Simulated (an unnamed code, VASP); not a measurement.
**Bi: VASP beside the unnamed code**

```
Bi
1.0
    -1.76398    1.76398    2.56306
     1.76398   -1.76398    2.56306
     1.76398    1.76398   -2.56306
Bi
1
Direct
  0.00000 0.00000 0.00000
```

Alike in both runs: task single point; functional PBEsol; dispersion D3(BJ); k mesh 18 × 18 × 18; occupations gaussian, width 0.15 eV; no spin polarisation.

|  | VASP | unnamed code |
| --- | --- | --- |
| version | VASP 6.6.1 | unnamed code |
| potentials or method | VASP PAW PBE potentials, release 64 (Bi_d) | scalar-relativistic, plane waves, PAW |
| plane-wave cutoff (eV) | 520 | 420 |
| valence electrons in the cell | 15 | 15 |

VASP gave:

* gap on the k mesh at the Fermi level (eV): none
* pressure (GPa): -5.7
* traceless stress, the component that is largest in VASP (GPa): 0.22

**Question.** Which values does the unnamed code return?

**Answer.** gap on the k mesh at the Fermi level (eV): none; pressure (GPa): -5.6; traceless stress, the component that is largest in VASP (GPa): 0.22.

VASP's potentials were made for PBE, not for PBEsol. A gap of «none» marks a metal or a gap that the smearing closes.

Spin-orbit coupling is off throughout.

How long it took:

|  | VASP | unnamed code |
| --- | --- | --- |
| wall time | not given | 16 s |
| run on | 1 core | 1 thread |
| processor | Intel Xeon Platinum 8375C (Ice Lake) | Arm Neoverse N1 |
| launch command | `mpirun -np 1 vasp_std > vasp.out` | `dft run input.yaml --threads 1 --pin off --max-ram 2048MiB --backend cpu --events-out ev --progress --plain --runs-dir out` |

Each run was timed once on a host shared with other jobs, which can slow it. A time includes anything else that the run computed. The unnamed code was a development build.
